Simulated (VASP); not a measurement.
# C: single point with revPBE

C:

```xyz
4
Lattice="2.5539 0.0000 0.0000 -1.2770 2.2118 0.0000 0.0000 0.0000 4.2496" Properties=species:S:1:pos:R:3 pbc="T T T"
C     0.0000    1.4745    0.2664
C     1.2770    0.7373    2.3912
C     0.0000    1.4745    1.8583
C     1.2770    0.7373    3.9831
```

* Program: VASP 6.6.1
* Task: single point
* Functional: revPBE
* Potentials or basis: VASP PAW PBE potentials, release 64 (C)
* Cutoff: 600 eV
* k mesh: 12 × 12 × 7
* Occupations: fermi-dirac, width 0.05 eV
* Spin: no spin polarisation
* Dipole correction: no
* Further INCAR settings: ALGO = Normal; EDIFF = 1e-06; NBANDS = 16

The pressure is -15.7 GPa, the largest force is 0.038 eV/Å and the band gap on the k mesh is 3.54 eV (least direct gap 4.88 eV).

Forces on the atoms (eV/Å):
```
C    0.000  0.000 -0.038
C    0.000  0.000 -0.038
C    0.000  0.000  0.038
C    0.000  0.000  0.038
```

Stress tensor (GPa, compression positive):
```
-15.59   0.00   0.00
  0.00 -15.59   0.00
  0.00   0.00 -15.83
```

Levels at points of the mesh, in eV from the valence-band top:
```csv
k point,band 6,band 7,band 8,band 9,band 10,band 11
"(0.00, 0.00, 0.00)",-0.43,0.00,0.00,4.88,4.88,5.21
"(0.50, 0.00, 0.00)",-6.12,-5.58,-2.98,4.35,8.03,8.10
```

It took 19 s on 1 thread of Intel Xeon 8481C (shared host), peak memory 0.15 GiB.

Caveat: the cell stands under tension; the PAW data sets were made with another functional, which shifts forces and pressure a little. A k mesh can miss the band edges.
